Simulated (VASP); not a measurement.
Wanted: the native input for a VASP 6.6.1 run.

| Quantity | Value |
| --- | --- |
| Task | relaxation of cell and atoms |
| Functional | PBE |
| Potentials or basis | VASP PAW PBE potentials, release 64 (Fe, Mo_sv) |
| Cutoff | 600 eV |
| k mesh | 6 × 6 × 6 |
| Occupations | gaussian, width 0.1 eV |
| Spin | no spin polarisation |
| Dipole correction | no |
| Further INCAR settings | ALGO = Normal; EDIFF = 1e-06; IBRION = 2; EDIFFG = -0.04; NSW = 90; ISIF = 3 |

The structure of FeMo lies in POSCAR:

```
FeMo
1.0
    0.0000000000      2.3516386945      2.3516386945
    2.3516386945      0.0000000000      2.3516386945
    2.3516386945      2.3516386945      0.0000000000
Fe Mo
1 1
Direct
    0.0000000000      0.0000000000      0.0000000000
    0.5000000000      0.5000000000      0.5000000000
```

These files were run (other wordings do the same):

INCAR

```
PREC = Accurate ; ENCUT = 600
EDIFF = 1E-6 ; ISMEAR = 0
SIGMA = 0.1 ; LREAL = F
LASPH = T ; NELM = 100
ALGO = Normal ; ISIF = 3
LWAVE = F ; LCHARG = F
GGA = PE ; IBRION = 2
NSW = 90 ; EDIFFG = -0.04
```

KPOINTS

```
Automatic mesh
0
Gamma
  6 6 6
```

Potentials or basis: VASP PAW PBE potentials, release 64 (Fe, Mo_sv).

Launch:

```bash
$ cat potpaw_PBE.64/Fe/POTCAR potpaw_PBE.64/Mo_sv/POTCAR > POTCAR
$ mpirun -np 1 vasp_std > vasp.out
```

Results of the run:

```json
{
  "Relaxed volume": "14.19 Å³/atom",
  "Relaxed cell": "a = 3.424 Å, b = 3.424 Å, c = 3.424 Å, α = 60.00°, β = 60.00°, γ = 60.00°",
  "Space group after relaxing (to 0.1 Å)": "Fm-3m (No. 225)",
  "Energy gained by relaxing": "78.7 meV/atom",
  "Ionic steps": "4",
  "Pressure after relaxing": "-0.1 GPa",
  "Band gap on the k mesh": "zero (bands 11 and 12 overlap by 2.87 eV)"
}
```

Caveat: the k points lie up to 0.37 Å⁻¹ apart in the final cell, too coarse for converged energies and pressures of a metal; the run has no spin polarisation.

It took 65 s on 1 thread of Intel Xeon 8259CL, with other jobs on the host, peak memory 0.17 GiB.
